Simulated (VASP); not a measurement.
Set up this calculation in VASP 6.6.1, as the native input.

* Task: electric field gradients
* Functional: PBE
* Potentials or basis: VASP PAW PBE potentials, release 64 (N)
* Cutoff: 520 eV
* k mesh: 20 × 20 × 20
* Occupations: fermi-dirac, width 0.05 eV
* Spin: no spin polarisation
* Dipole correction: no
* Further INCAR settings: ALGO = Normal; EDIFF = 1e-08; NBANDS = 8

The structure of N lies in POSCAR:

```
N
1.0
    0.0000000000      1.5340232491      1.5340232491
    1.5340232491      0.0000000000      1.5340232491
    1.5340232491      1.5340232491      0.0000000000
N
1
Direct
    0.0000000000      0.0000000000      0.0000000000
```

This cell differs from its parent crystal: volume scaled by 0.95.

These files were run (other wordings do the same):

INCAR

```
SYSTEM = N
PREC = Accurate ; ENCUT = 520
EDIFF = 1E-8 ; ISMEAR = -1
SIGMA = 0.05 ; LREAL = .FALSE.
LASPH = .TRUE. ; NELM = 100
ALGO = Normal ; ISIF = 2
LWAVE = .FALSE. ; LCHARG = .FALSE.
GGA = PE ; LEFG = .TRUE.
NBANDS = 8
```

KPOINTS

```
Automatic mesh
0
G
  20 20 20
  0 0 0
```

Potentials or basis: VASP PAW PBE potentials, release 64 (N).

Run with:

```sh
$ cat potpaw_PBE.64/N/POTCAR > POTCAR
$ mpirun -np 1 vasp_std > vasp.out
```

Results of the run:

| Quantity | Value |
| --- | --- |
| Pressure | 9.7 GPa |

Caveat: without QUAD_EFG the Cq values of the log hold for a quadrupole moment of 1 mb, not for the nuclei.

Run time: 5.2 s on 1 thread of Intel(R) Xeon(R) Platinum 8488C (Sapphire Rapids), with other jobs on the host, peak memory 0.11 GiB.
